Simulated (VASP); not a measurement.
Set up this calculation in VASP 6.6.1, as the native input.

| Property | Result |
| --- | --- |
| Task | single point |
| Functional | r2SCAN |
| Potentials or basis | VASP PAW PBE potentials, release 64 (Hg, Te) |
| Cutoff | 520 eV |
| k mesh | 4 × 4 × 4 |
| Occupations | fermi-dirac, width 0.05 eV |
| Spin | no spin polarisation |
| Dipole correction | no |
| Further INCAR settings | ALGO = Normal; EDIFF = 1e-07; NBANDS = 16 |

Crystal: HgTe.

```
Hg Te
1.0
     0.00000    3.21450    3.21450
     3.21450    0.00000    3.21450
     3.21450    3.21450    0.00000
Hg Te
1 1
Direct
  0.00000 0.00000 0.00000
  0.75000 0.75000 0.75000
```

One way to write it, as run:

POSCAR

```
HgTe
1.0
    0.0000000000      3.2145000000      3.2145000000
    3.2145000000      0.0000000000      3.2145000000
    3.2145000000      3.2145000000      0.0000000000
Hg Te
1 1
Direct
    0.0000000000      0.0000000000      0.0000000000
    0.7500000000      0.7500000000      0.7500000000
```

INCAR.step1

```
  ALGO = Normal
  EDIFF = 1E-4
  ENCUT = 520
  GGA = PE
  ISMEAR = -1
  LASPH = T
  LCHARG = F
  LREAL = F
  LWAVE = T
  NBANDS = 16
  NELM = 60
  PREC = Accurate
  SIGMA = 0.05
```

INCAR.step2

```
  ALGO = Normal
  EDIFF = 1E-7
  ENCUT = 520
  ISIF = 2
  ISMEAR = -1
  ISTART = 1
  LASPH = T
  LCHARG = F
  LMIXTAU = T
  LREAL = F
  LWAVE = F
  METAGGA = R2SCAN
  NBANDS = 16
  NELM = 60
  PREC = Accurate
  SIGMA = 0.05
```

KPOINTS

```
k-points
0
Gamma
  4 4 4
```

Potentials or basis: VASP PAW PBE potentials, release 64 (Hg, Te).

Run with:

```console
$ cat potpaw_PBE.64/Hg/POTCAR potpaw_PBE.64/Te/POTCAR > POTCAR
$ cp INCAR.step1 INCAR
$ mpirun -np 1 vasp_std > vasp.out
$ cp INCAR.step2 INCAR
$ mpirun -np 1 vasp_std > vasp.out
```

Results of the run:

| Quantity | Value |
| --- | --- |
| Pressure | 3.7 GPa |
| Band gap on the k mesh | zero (filled and empty bands touch) |

Caveat: the k points lie up to 0.42 Å⁻¹ apart; semilocal functionals underestimate gaps, and a narrow one can read as zero; the PAW data sets were made with another functional, which shifts forces and pressure a little; spin-orbit coupling is left out, which moves the levels of the heavy elements.

Run time: 54 s on 1 thread of Intel(R) Xeon(R) Platinum 8259CL CPU @ 2.50GHz (Skylake/Cascade Lake) (shared host), peak memory 0.22 GiB.
